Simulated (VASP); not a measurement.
CaSe, 2 atoms in the cell. The structure is cubic, space group Fm-3m (No. 225). The conventional cell has a = 5.959 Å, b = 5.959 Å, c = 5.959 Å, α = 90.00°, β = 90.00°, γ = 90.00°. Ca (site symmetry m-3m) has 6 Se at 2.98 Å within 3.9 Å. Se (site symmetry m-3m) has 6 Ca at 2.98 Å within 3.9 Å. 

| Property | Result |
| --- | --- |
| Program | VASP 6.6.1 |
| Task | single point |
| Functional | PBE |
| Potentials or basis | VASP PAW PBE potentials, release 64 (Ca_sv, Se) |
| Cutoff | 500 eV |
| k mesh | 8 × 8 × 8 |
| Occupations | fermi-dirac, width 0.1 eV |
| Spin | no spin polarisation |
| Dipole correction | no |
| Further INCAR settings | ALGO = Normal; EDIFF = 1e-06; NBANDS = 15 |

Potentials or basis: VASP PAW PBE potentials, release 64 (Ca_sv, Se).

Launch:

```console
$ cat potpaw_PBE.64/Ca_sv/POTCAR potpaw_PBE.64/Se/POTCAR > POTCAR
$ mpirun -np 1 vasp_std > vasp.out
```

Hardware: 1 thread of Intel Xeon 8259CL, on a shared host.

Question: How long does it take, and how much memory?

Answer: Run time: 39 s on 1 thread of Intel Xeon 8259CL, on a shared host, peak memory 0.15 GiB. Counts: scf iterations 13, k points 29.
